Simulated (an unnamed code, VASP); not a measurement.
## One calculation of CaGaSiH, two programs

```xyz
4
Lattice="4.0911 0.0000 0.0000 -2.0455 3.5430 0.0000 0.0000 0.0000 4.7628" Properties=species:S:1:pos:R:3 pbc="T T T"
Ca    0.0000    2.3620    0.0000
Ga    0.0000    0.0000    2.6519
Si    2.0456    1.1810    2.0656
H     0.0000    0.0000    4.4056
```

Alike in both runs: task single point; functional PBEsol; k mesh 5 × 5 × 4; no spin polarisation.

|  | VASP | unnamed code |
| --- | --- | --- |
| version | VASP 6.6.1 | unnamed code |
| potentials or method | VASP PAW PBE potentials, release 64 (Ca_sv, Ga_d, Si, H), cutoff 500 eV | plane waves, PAW |
| occupations | gaussian, width 0.01 eV | fixed |
| valence electrons in the cell | 28 | 28 |

```tsv
	VASP	unnamed code	unnamed code less VASP
gap on the k mesh at the Fermi level (eV)	0.31	0.31	+0.002
```

VASP's potentials were made for PBE, not for PBEsol.
